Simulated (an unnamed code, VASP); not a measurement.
## Sn3O2: VASP beside the unnamed code

File INCAR:

```
PREC = Accurate
ENCUT = 600
EDIFF = 1E-6
ISMEAR = 0
SIGMA = 0.1
LREAL = False
LASPH = True
NELM = 100
ALGO = Normal
ISIF = 3
LWAVE = False
LCHARG = False
GGA = PE
IBRION = 2
NSW = 90
EDIFFG = -0.04
```

File KPOINTS:

```
Automatic mesh
0
Gamma
  3 3 3
```

Contents of POSCAR:

```
Sn3O2
1.0
    3.1000121870      1.7897928706      5.6424877111
   -3.1000121870      1.7897928706      5.6424877111
    0.0000000000     -3.5795857414      5.6424877111
Sn O
6 4
Direct
    0.0562500000      0.4437500000      0.7500000000
    0.7500000000      0.0562500000      0.4437500000
    0.4437500000      0.7500000000      0.0562500000
    0.9437500000      0.5562500000      0.2500000000
    0.2500000000      0.9437500000      0.5562500000
    0.5562500000      0.2500000000      0.9437500000
    0.8521800000      0.8521800000      0.8521800000
    0.6478200000      0.6478200000      0.6478200000
    0.1478200000      0.1478200000      0.1478200000
    0.3521800000      0.3521800000      0.3521800000
```

Input for the unnamed code:

```yaml
crystal:
  lattice:
    - [3.100012187, 1.7897928706, 5.6424877111]
    - [-3.100012187, 1.7897928706, 5.6424877111]
    - [0.0, -3.5795857414, 5.6424877111]
  atoms:
    - { symbol: Sn, position: [0.05625, 0.44375, 0.75] }
    - { symbol: Sn, position: [0.75, 0.05625, 0.44375] }
    - { symbol: Sn, position: [0.44375, 0.75, 0.05625] }
    - { symbol: Sn, position: [0.94375, 0.55625, 0.25] }
    - { symbol: Sn, position: [0.25, 0.94375, 0.55625] }
    - { symbol: Sn, position: [0.55625, 0.25, 0.94375] }
    - { symbol: O, position: [0.85218, 0.85218, 0.85218] }
    - { symbol: O, position: [0.64782, 0.64782, 0.64782] }
    - { symbol: O, position: [0.14782, 0.14782, 0.14782] }
    - { symbol: O, position: [0.35218, 0.35218, 0.35218] }
basis:
  ecutwfc: 420
kpoints:
  mp_grid: { grid: [3, 3, 3] }
hamiltonian:
  xc: pbe
scf:
  occupations: { method: gaussian, width: 0.1 }
  lower_state_search: "off"
output:
  forces: true
  stress: true
  eigenvalues: true
relax:
  adjacent_minimum: "off"
  f_tol: 0.04
  max_steps: 70
  cell: { stress_tol: 0.4 }
```

Alike in both runs: task relaxation of cell and atoms; functional PBE; k mesh 3 × 3 × 3; occupations gaussian, width 0.1 eV; no spin polarisation.

|  | VASP | unnamed code |
| --- | --- | --- |
| version | VASP 6.6.1 | unnamed code |
| potentials or method | VASP PAW PBE potentials, release 64 (Sn_d, O) | scalar-relativistic, plane waves, PAW |
| plane-wave cutoff (eV) | 600 | 420 |
| valence electrons in the cell | 108 | 108 |

VASP gave:

```
gap on the k mesh at the Fermi level, each at its own relaxed structure (eV)  : none
relaxed volume (Å³/atom)                                                      : 19.28
relaxed length of the cell vector where the two differ most in proportion (Å) : 7.718
```

What did the unnamed code give for the same quantities?

gap on the k mesh at the Fermi level, each at its own relaxed structure (eV): none; relaxed volume (Å³/atom): 19.60; relaxed length of the cell vector where the two differ most in proportion (Å): 7.856.

A gap of «none» marks a metal or a gap that the smearing closes.

The k mesh is coarse, so the values compare programs but aren't converged.

Time and hardware:

|  | VASP | unnamed code |
| --- | --- | --- |
| wall time | not given | 103 s |
| run on | 1 core | 1 thread |
| processor | Intel Xeon 6975P-C (Granite Rapids) | Intel Xeon Platinum 8375C (Ice Lake) |
| launch command | `mpirun -np 1 vasp_std > vasp.out` | `dft run input.yaml --threads 1 --pin off --max-ram 2560MiB --backend cpu --events-out ev --progress --plain --runs-dir out` |

Each time is that of a single run on a shared host, so it is rough. The unnamed code's time covers its whole relaxation, of 19 steps. The unnamed code was a development build. These times show the scale of the cost.
